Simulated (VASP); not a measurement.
# MgS (Imm2) in VASP: notebook

The runs below take MgS through single point, with PBEsol.

All numbers are computed with VASP 6.6.1; they aren't measurements. Logs are shortened: lines on timing, memory, paths and dates and some standing lists are left out, and cuts for length are marked.

### 1 The cell of the first run

It takes space group Imm2 (No. 44, orthorhombic). Conventional cell: a = 3.868 Å, b = 4.102 Å, c = 5.470 Å, α = 90.00°, β = 90.00°, γ = 90.00°. Within 3.1 Å of Mg (site symmetry mm2) lie 4 S at 2.37 to 2.47 Å. S (site symmetry mm2) has 4 Mg at 2.37 to 2.47 Å within 3.1 Å.

### 2 Single point, PBEsol

Contents of INCAR:

```
SYSTEM = MgS
  PREC = Accurate
  ENCUT = 600
  EDIFF = 1E-6
  ISMEAR = 0
  SIGMA = 0.02
  LREAL = .False.
  LASPH = .True.
  NELM = 120
  ALGO = Normal
  ISIF = 2
  LWAVE = .False.
  LCHARG = .False.
  GGA = PS
  NBANDS = 16
  GGA_COMPAT = .False.
```

Contents of KPOINTS:

```
Automatic mesh
0
Gamma
  6 4 6
  0 0 0
```

Contents of POSCAR:

```
MgS
1.0
    3.8678741000      0.0000000000      0.0000000000
    0.0000000000      5.4700000000      0.0000000000
    0.0000000000      0.0000000000      4.1020065760
Mg S
2 2
Direct
    0.0000000000      0.0000000000      0.0000000000
    0.5000000000      0.5000000000      0.4999970000
    0.5000000000      0.2500000000      0.0000000000
    0.0000000000      0.7500000000      0.4999970000
```

Potentials or basis: VASP PAW PBE potentials, release 64 (Mg, S).

Command:

```sh
$ cat potpaw_PBE.64/Mg/POTCAR potpaw_PBE.64/S/POTCAR > POTCAR
$ mpirun -np 1 vasp_std > vasp.out
```

OUTCAR:

```text
SYSTEM = MgS
   PREC = Accurate
   ENCUT = 600
   EDIFF = 1E-6
   ISMEAR = 0
   LREAL = .False.
   LASPH = .True.
   NELM = 120
   ISIF = 2
   GGA = PS

 ion  position               nearest neighbor table
   1  0.000  0.000  0.000-   3 2.37   3 2.37   4 2.47   4 2.47
   2  0.500  0.500  0.500-   4 2.37   4 2.37   3 2.47   3 2.47
   3  0.500  0.250  0.000-   1 2.37   1 2.37   2 2.47   2 2.47
   4  0.000  0.750  0.500-   2 2.37   2 2.37   1 2.47   1 2.47

  LATTYP: Found a simple orthorhombic cell.
 ALAT       =     3.8678741000
 B/A-ratio  =     1.0605326001
 C/A-ratio  =     1.4142135598

  Lattice vectors:

 A1 = (  -3.8678741000,   0.0000000000,   0.0000000000)
 A2 = (   0.0000000000,   0.0000000000,   4.1020065760)
 A3 = (   0.0000000000,   5.4700000000,   0.0000000000)

Analysis of symmetry for initial positions (statically):
=====================================================================
 Subroutine PRICEL returns following result:

  LATTYP: Found a body centered orthorhombic cell.
 ALAT       =     3.8678741001
 B/A-ratio  =     1.0605326000
 C/A-ratio  =     1.4142135598

  Lattice vectors:

 A1 = (   1.9339370500,   2.7350000000,   2.0509909820)
 A2 = (  -1.9339370500,   2.7350000000,  -2.0509909820)
 A3 = (  -1.9339370500,  -2.7350000000,   2.0510155940)

   2 primitive cells build up your supercell.

 Routine SETGRP: Setting up the symmetry group for a
 simple orthorhombic supercell.

 Subroutine GETGRP returns: Found  4 space group operations
 (whereof  4 operations were pure point group operations)
 out of a pool of  8 trial point group operations.

The static configuration has the point symmetry C_2v.

Analysis of symmetry for dynamics (positions and initial velocities):
=====================================================================
 Subroutine PRICEL returns following result:

  LATTYP: Found a body centered orthorhombic cell.
 ALAT       =     3.8678741001
 B/A-ratio  =     1.0605326000
 C/A-ratio  =     1.4142135598

  Lattice vectors:

 A1 = (   1.9339370500,   2.7350000000,   2.0509909820)
 A2 = (  -1.9339370500,   2.7350000000,  -2.0509909820)
 A3 = (  -1.9339370500,  -2.7350000000,   2.0510155940)

   2 primitive cells build up your supercell.

 Routine SETGRP: Setting up the symmetry group for a
 simple orthorhombic supercell.

 Subroutine GETGRP returns: Found  4 space group operations
 (whereof  4 operations were pure point group operations)
 out of a pool of  8 trial point group operations.

The dynamic configuration has the point symmetry C_2v.

 Subroutine INISYM returns: Found  4 space group operations
 (whereof  4 operations are pure point group operations),
 and found     2 'primitive' translations

----------------------------------------------------------------------------------------

                                     Primitive cell

  volume of cell :      43.3936

  direct lattice vectors                    reciprocal lattice vectors
     1.933937050  2.735000000  2.050990982     0.000001551  0.182815356  0.243783129
    -1.933937050  2.735000000 -2.050990982    -0.258539956  0.182815356  0.000000000
    -1.933937050 -2.735000000  2.051015594    -0.258538405  0.000000000  0.243783129

  length of vectors
     3.927709450  3.927709450  3.927722302     0.304715718  0.316645485  0.355348169

  position of ions in fractional coordinates (direct lattice)
     0.000000000  0.000000000  0.000000000
     0.249997000  0.750000000  0.499997000

  ion indices of the primitive-cell ions
   primitive index   ion index
                 1           1
                 2           4

----------------------------------------------------------------------------------------

 KPOINTS: Automatic mesh

Automatic generation of k-mesh.
 Grid dimensions read from file:
 generate k-points for:    6    4    6

 Generating k-lattice:

  Cartesian coordinates                     Fractional coordinates (reciprocal lattice)
     0.043089993  0.000000000  0.000000000     0.166666667  0.000000000  0.000000000
     0.000000000  0.045703839  0.000000000     0.000000000  0.250000000  0.000000000
     0.000000000  0.000000000  0.040630522     0.000000000  0.000000000  0.166666667

  Length of vectors
     0.043089993  0.045703839  0.040630522

  Shift w.r.t. Gamma in fractional coordinates (k-lattice)
     0.000000000  0.000000000  0.000000000

 Subroutine IBZKPT returns following result:
 ===========================================

 Found     48 irreducible k-points:

 Following reciprocal coordinates:
            Coordinates               Weight
  0.000000  0.000000  0.000000      1.000000
  0.166667  0.000000  0.000000      2.000000
  0.333333  0.000000  0.000000      2.000000
  0.500000  0.000000  0.000000      1.000000
  0.000000  0.250000  0.000000      2.000000
  0.166667  0.250000  0.000000      4.000000
[... 16 lines left out ...]
  0.333333  0.500000  0.166667      4.000000
  0.500000  0.500000  0.166667      2.000000
 [... further k-points ...]
   k-points           NKPTS =     48   k-points in BZ     NKDIM =     48   number of bands    NBANDS=     16
   number of dos      NEDOS =    301   number of ions     NIONS =      4
   total plane-waves  NPLWV =  55296
   dimension x,y,z NGX =    32 NGY =   48 NGZ =   36
   dimension x,y,z NGXF=    64 NGYF=   96 NGZF=   72
   ions per type =               2   2
   NGX,Y,Z   is equivalent  to a cutoff of  13.75, 14.59, 14.59 a.u.
   NGXF,Y,Z  is equivalent  to a cutoff of  27.51, 29.18, 29.18 a.u.
 SYSTEM =  MgS
   PREC   = accura    normal or accurate (medium, high low for compatibility)
   ISTART =      0    job   : 0-new  1-cont  2-samecut
   ICHARG =      2    charge: 1-file 2-atom 10-const
   ISPIN  =      1    spin polarized calculation?
   LNONCOLLINEAR =      F non collinear calculations
   LSORBIT =      F    spin-orbit coupling
   LASPH  =      T    aspherical Exc in radial PAW
   ENCUT  =  600.0 eV  44.10 Ry    6.64 a.u.   7.73 10.92  8.19*2*pi/ulx,y,z
   NELM   =    120;   NELMIN=  2; NELMDL= -5     # of ELM steps
   EDIFF  = 0.1E-05   stopping-criterion for ELM
   LREAL  =      F    real-space projection
   EDIFFG = 0.1E-04   stopping-criterion for IOM
   NSW    =      0    number of steps for IOM
   IBRION =     -1    ionic relax: 0-MD 1-quasi-New 2-CG
   NFREE  =      0    steps in history (QN), initial steepest desc. (CG)
   ISIF   =      2    stress and relaxation
   ISYM   =      2    0-nonsym 1-usesym 2-fastsym
   POTIM  = 0.5000    time-step for ionic-motion
   TEBEG  =    0.0;   TEEND  =   0.0 temperature during run
   PSTRESS=    0.0 pullay stress
   NELECT =      16.0000    total number of electrons
   NUPDOWN=      -1.0000    fix difference up-down
   EMIN   =  10.00;   EMAX   =-10.00  energy-range for DOS
   EFERMI =   0.00;   METHOD = LEGACY
   ISMEAR =     0;   SIGMA  =   0.02  broadening in eV -4-tet -1-fermi 0-gaus
   EFERMI_NEDOS =   21; number of points for ismear=-14 and -15
   IALGO  =     38    algorithm
   IMIX   =      4    mixing-type and parameters
     AMIX     =   0.40;   BMIX     =  1.00
     AMIX_MAG =   1.60;   BMIX_MAG =  1.00
  volume/ion in A,a.u.               =      21.70       146.42
  Fermi-wavevector in a.u.,A,eV,Ry     =   0.931743  1.760739 11.811831  0.868145
  Thomas-Fermi vector in A             =   2.058268
   LORBIT       =      0    0 simple, 1 ext, 2 COOP (PROOUT), +10 PAW based schemes
   GGA     = PS    functional components
   LHFCALC =     F    Hartree Fock is set to
   AEXX    =    0.0000 exact exchange contribution
   IVDW    =     0    specifies the selected vdW correction
   LEPSILON=     F    determine dielectric tensor
   LRPA    =     F    only Hartree local field effects (RPA)
 non-spin polarized calculation
 Gauss-broadening in eV      SIGMA  =   0.02
  energy-cutoff  :      600.00
  volume of cell :       86.79
 maximum number of plane-waves:      2936
 NGX is ok and might be reduce to    32

 number of electron      15.9999999 magnetization

 Free energy of the ion-electron system (eV)
  ---------------------------------------------------
  ext. energy  EPLUGINS =         0.00000000
  ---------------------------------------------------
  free energy    TOTEN  =       -17.75308450 eV

  energy without entropy =      -17.75308450  energy(sigma->0) =      -17.75308450

 E-fermi :   1.4546     XC(G=0):  -8.7500

 val. band max:        1.3614694999   @ k =   0.0000   0.0000   0.0000
 cond. band min:       4.7708730798   @ k =   0.0000   0.0000   0.0000
 fundamental gap:      3.4094035799
 Fermi energy:         1.4545746100

 k-point     1 :       0.0000    0.0000    0.0000
  band No.  band energies     occupation
      1     -10.1361      2.00000
      2      -9.0947      2.00000
      3      -1.5977      2.00000
      4      -0.1025      2.00000
      5       0.2988      2.00000
      6       1.1857      2.00000
[... 8 lines left out ...]
     15      11.9447      0.00000
     16      12.4151      0.00000

 k-point     2 :       0.1667    0.0000    0.0000
  band No.  band energies     occupation
      1     -10.0128      2.00000
      2      -9.0864      2.00000
      3      -1.4208      2.00000
      4      -0.2866      2.00000
      5       0.0231      2.00000
      6       0.5599      2.00000
[... 8 lines left out ...]
     15      10.8929      0.00000
     16      11.9416      0.00000

 k-point     3 :       0.3333    0.0000    0.0000
  band No.  band energies     occupation
      1      -9.6962      2.00000
      2      -9.1292      2.00000
      3      -1.2173      2.00000
      4      -0.7842      2.00000
      5      -0.6367      2.00000
      6       0.3554      2.00000
[... 8 lines left out ...]
     15      10.1480      0.00000
     16      10.5016      0.00000

 k-point     4 :       0.5000    0.0000    0.0000
  band No.  band energies     occupation
      1      -9.3416      2.00000
      2      -9.3416      2.00000
      3      -1.3112      2.00000
      4      -1.3112      2.00000
      5      -0.0963      2.00000
      6      -0.0963      2.00000
[... 8 lines left out ...]
     15       9.6074      0.00000
     16       9.6074      0.00000

 k-point     5 :       0.0000    0.2500    0.0000
  band No.  band energies     occupation
      1     -10.0026      2.00000
      2      -9.2703      2.00000
      3      -1.3117      2.00000
      4       0.0520      2.00000
      5       0.4316      2.00000
      6       0.5925      2.00000
[... 8 lines left out ...]
     15      10.9645      0.00000
     16      11.6576      0.00000

 k-point     6 :       0.1667    0.2500    0.0000
  band No.  band energies     occupation
      1      -9.8905      2.00000
      2      -9.2372      2.00000
      3      -1.3310      2.00000
      4      -0.0851      2.00000
      5       0.0479      2.00000
      6       0.1656      2.00000
[... 8 lines left out ...]
     15      10.5250      0.00000
     16      11.0914      0.00000
[... 267 lines left out ...]
 k-point    21 :       0.0000    0.5000    0.1667
  band No.  band energies     occupation
      1      -9.6013      2.00000
      2      -9.6013      2.00000
      3      -1.0156      2.00000
      4      -1.0156      2.00000
      5       0.6666      2.00000
      6       0.6667      2.00000
[... 8 lines left out ...]
     15      10.4001      0.00000
     16      10.4001      0.00000

 k-point    22 :       0.1667    0.5000    0.1667
  band No.  band energies     occupation
      1      -9.5242      2.00000
      2      -9.5242      2.00000
      3      -1.0663      2.00000
      4      -1.0663      2.00000
      5       0.1574      2.00000
      6       0.1574      2.00000
[... 8 lines left out ...]
     15      10.3465      0.00000
     16      10.3465      0.00000

 k-point    23 :       0.3333    0.5000    0.1667
  band No.  band energies     occupation
      1      -9.3589      2.00000
      2      -9.3589      2.00000
      3      -1.5471      2.00000
      4      -1.5471      2.00000
      5       0.0698      2.00000
      6       0.0698      2.00000
[... 8 lines left out ...]
     15       9.9861      0.00000
     16       9.9861      0.00000

 k-point    24 :       0.5000    0.5000    0.1667
  band No.  band energies     occupation
      1      -9.2700      2.00000
      2      -9.2700      2.00000
      3      -1.8757      2.00000
      4      -1.8757      2.00000
      5       0.3072      2.00000
      6       0.3072      2.00000
[... 8 lines left out ...]
     15      10.3161      0.00000
     16      10.3161      0.00000

 [... further k-points ...]
[... 5 lines left out ...]
  --------------------------------------------------------------------------------------
  -------------------------------------------------------------------------------------
  Total        3.2365414      1.5494316     -0.5579281      0.0000000      0.0000000      0.0000000
  in kB       59.7497014     28.6040135    -10.2998945      0.0000000      0.0000000      0.0000000
  external PRESSURE =      26.0179401 kB  Pullay stress =       0.0000000 kB

 VOLUME and BASIS-vectors are now :
 -----------------------------------------------------------------------------
  energy-cutoff  :      600.00
  volume of cell :       86.79
      direct lattice vectors                 reciprocal lattice vectors
     3.867874100  0.000000000  0.000000000     0.258539956  0.000000000  0.000000000
     0.000000000  5.470000000  0.000000000     0.000000000  0.182815356  0.000000000
     0.000000000  0.000000000  4.102006576     0.000000000  0.000000000  0.243783129

 POSITION                                       TOTAL-FORCE (eV/Angst)
 -----------------------------------------------------------------------------------
      0.00000      0.00000      0.00000        -0.000000     -0.446136     -0.000000
      1.93394      2.73500      2.05099        -0.000000     -0.446136     -0.000000
      1.93394      1.36750      0.00000         0.000000      0.446136      0.000000
      0.00000      4.10250      2.05099        -0.000000      0.446136      0.000000
 -----------------------------------------------------------------------------------
    total drift:                                0.000000     -0.000173      0.007021

  FREE ENERGIE OF THE ION-ELECTRON SYSTEM (eV)
  ---------------------------------------------------
  free  energy   TOTEN  =       -17.7530845041 eV

  energy  without entropy=      -17.7530845041  energy(sigma->0) =      -17.75308450
```

Run time: 42 s. Hardware: 1 thread of Intel Xeon 8481C, shared host; peak memory 0.26 GiB.

Results:

- Free energy: -17.7531 eV
- Pressure: 2.6 GPa
- Largest force: 0.446 eV/Å
- Band gap on the k mesh: 3.41 eV

Forces in eV/Å, atoms in the order of the input:
```
Mg   0.000 -0.446  0.000
Mg   0.000 -0.446  0.000
S    0.000  0.446  0.000
S    0.000  0.446  0.000
```

Stress tensor (GPa, compression positive):
```
 5.97  0.00  0.00
 0.00  2.86  0.00
 0.00  0.00 -1.03
```

Caveat: the stress differs along the axes, from -1 to 6 GPa; the PAW data sets were made with another functional, which shifts forces and pressure a little. A k mesh can miss the band edges.

### 3 Single point, PBEsol

Contents of INCAR:

```
SYSTEM = MgS
PREC = Accurate
ENCUT = 600
EDIFF = 1E-6
ISMEAR = 0
SIGMA = 0.1
LREAL = .FALSE.
LASPH = .TRUE.
NELM = 120
ALGO = Normal
ISIF = 2
LWAVE = .FALSE.
LCHARG = .FALSE.
GGA = PS
NBANDS = 16
GGA_COMPAT = .FALSE.
```

Contents of KPOINTS:

```
Automatic mesh
0
G
  6 4 4
  0 0 0
```

POSCAR is that of step 2.

Potentials or basis: VASP PAW PBE potentials, release 64 (Mg, S).

Command:

```sh
$ cat potpaw_PBE.64/Mg/POTCAR potpaw_PBE.64/S/POTCAR > POTCAR
$ mpirun -np 1 vasp_std > vasp.out
```

It took 31 s on 1 thread of Intel Xeon 8481C, shared host; peak memory 0.25 GiB.

The run converged. Its results:

- Free energy: -17.7497 eV
- Pressure: 2.6 GPa
- Largest force: 0.447 eV/Å
- Band gap on the k mesh: 3.41 eV

Forces in eV/Å, atoms in the order of the input:
```
Mg   0.000 -0.447  0.000
Mg   0.000 -0.447  0.000
S    0.000  0.447  0.000
S    0.000  0.447  0.000
```

Stress tensor (GPa, compression positive):
```
 5.97  0.00  0.00
 0.00  2.83  0.00
 0.00  0.00 -0.96
```

Levels at points of the mesh, in eV from the valence-band top:
| k point | band 5 | band 6 | band 7 | band 8 | band 9 | band 10 | band 11 | band 12 |
| --- | --- | --- | --- | --- | --- | --- | --- | --- |
| (0.00, 0.00, 0.00) | -1.06 | -0.18 | -0.03 | 0.00 | 3.41 | 3.51 | 5.45 | 7.51 |
| (0.50, 0.00, 0.00) | -1.46 | -1.46 | -0.60 | -0.60 | 6.05 | 6.05 | 6.68 | 6.68 |
| (0.00, 0.50, 0.00) | -0.90 | -0.90 | -0.58 | -0.58 | 5.07 | 5.07 | 6.44 | 6.44 |
| (0.50, 0.50, 0.00) | -0.57 | -0.57 | -0.40 | -0.40 | 4.92 | 4.92 | 7.05 | 7.05 |
| (0.00, 0.00, 0.50) | -1.57 | -1.57 | -0.41 | -0.41 | 6.29 | 6.29 | 6.89 | 6.89 |
| (0.50, 0.00, 0.50) | -1.13 | -1.13 | -1.11 | -1.11 | 3.62 | 3.62 | 5.60 | 5.60 |
| (0.00, 0.50, 0.50) | -0.38 | -0.38 | -0.29 | -0.29 | 5.21 | 5.21 | 7.60 | 7.60 |
| (0.50, 0.50, 0.50) | -2.03 | -2.03 | -1.51 | -1.51 | 5.47 | 5.47 | 8.09 | 8.09 |

Caveat: the stress differs along the axes, from -1 to 6 GPa; the PAW data sets were made with another functional, which shifts forces and pressure a little. A k mesh can miss the band edges.
